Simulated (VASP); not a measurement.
Runs of VASP 6.6.1 on AlC3H9. The cell holds a molecule in a box, 13 atoms: a = 15.282 Å, b = 15.782 Å, c = 16.282 Å, α = 90.00°, β = 90.00°, γ = 90.00°. 

```csv
level,potentials or basis,gap on the mesh (eV),largest force (eV/Å)
PBE,"VASP PAW PBE potentials, release 64 (Al, C, H)",(a),0.03
RPBE,"VASP PAW PBE potentials, release 64 (Al, C, H)",(b),0.09
LDA,"VASP PAW LDA potentials, release 64 (Al, C, H)",4.96,0.36
PBEsol,"VASP PAW PBE potentials, release 64 (Al, C, H)",5.05,0.20
revPBE+D3(BJ),"VASP PAW PBE potentials, release 64 (Al, C, H)",5.13,0.06
```

Alike in all rows: task single point; no spin polarisation; cell as given; k mesh 1 × 1 × 1; cutoff (eV) 520; smearing gaussian 0.005 eV.

Estimate the missing entries.

(a) 5.07; (b) 5.11.

Caveats: the PAW data sets were made with another functional, which shifts forces and pressure a little (at least some runs).

Cost: 5 timed runs behind this (inputs of 13 atoms) took 4.1 to 10 min of wall time each (median 5.4 min), on one MPI rank of Intel Xeon (Emerald Rapids) or Intel Xeon 8481C. The hosts were shared with other jobs, which can slow a run.
